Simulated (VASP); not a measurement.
A run of VASP 6.6.1 is set up as follows.

INCAR

```
  PREC = Accurate
  ENCUT = 520
  EDIFF = 1E-6
  ISMEAR = 1
  SIGMA = 0.1
  LREAL = False
  LASPH = True
  NELM = 120
  ALGO = Normal
  ISIF = 2
  LWAVE = False
  LCHARG = False
  LDIPOL = True
  IDIPOL = 3
  DIPOL = 0.5 0.5 0.674
  GGA = PS
  NBANDS = 82
  GGA_COMPAT = False
  NELMDL = -8
```

KPOINTS

```
Automatic mesh
0
Gamma
  6 6 1
```

File POSCAR:

```
ZrN
1.0
    0.0000000288      6.2025420034      0.0000000000
   -5.3715589574     -3.1012709767      0.0000000000
    0.0000000000      0.0000000000     25.9857624625
Zr N
8 8
Direct
    0.6666666667      0.0000000000      0.5958463743
    0.6680336366      0.5053747057      0.5994936789
    0.1706744024     -0.0013669700      0.5994936789
    0.1612919610      0.4959922643      0.5994936789
    0.0006335177      0.1662996824      0.7088601462
    0.0000000000      0.6666666667      0.7099893112
    0.5003669842      0.1676671686      0.7088601462
    0.4989994980      0.6660331489      0.7088601462
    0.8279868249      0.3376573317      0.6459730680
    0.8430038401      0.8386798417      0.6459730680
    0.3333333333      0.3333333333      0.6459287900
    0.3290093350      0.8236628266      0.6459730680
    0.1674369781      0.4989647307      0.7435507287
    0.1677019359      1.0018055808      0.7435507287
    0.6648610859      0.4992296885      0.7435507287
    0.6666666667      1.0000000000      0.7423085866
```

Potentials or basis: VASP PAW PBE potentials, release 64 (Zr_sv, N).

Run with:

```console
$ cat potpaw_PBE.64/Zr_sv/POTCAR potpaw_PBE.64/N/POTCAR > POTCAR
$ mpirun -np 1 vasp_std > vasp.out
```

Q: What does it give for the band gap on the k mesh?

A: Zero (bands 68 and 69 overlap by 0.05 eV).

Q: What does it give for the largest force?

A: 0.487 eV/Å.

Forces on the atoms (eV/Å):
```
Zr   0.000  0.000 -0.487
Zr  -0.015  0.116  0.371
Zr   0.108 -0.045  0.371
Zr  -0.093 -0.071  0.371
Zr   0.026 -0.027 -0.217
Zr   0.000  0.000 -0.079
Zr   0.011  0.036 -0.217
Zr  -0.037 -0.009 -0.217
N    0.061  0.287 -0.087
N    0.218 -0.197 -0.087
N    0.000  0.000 -0.243
N   -0.279 -0.090 -0.087
N   -0.028 -0.027  0.107
N    0.038 -0.011  0.107
N   -0.010  0.038  0.107
N    0.000  0.000  0.288
```

Caveat: the PAW data sets were made with another functional, which shifts forces and pressure a little.

Timing: the PBEsol single point behind this (16 atoms in its input) took 47 min (wall time) on one MPI rank of virtual AMD Turin. The host was shared, so the time is rough.
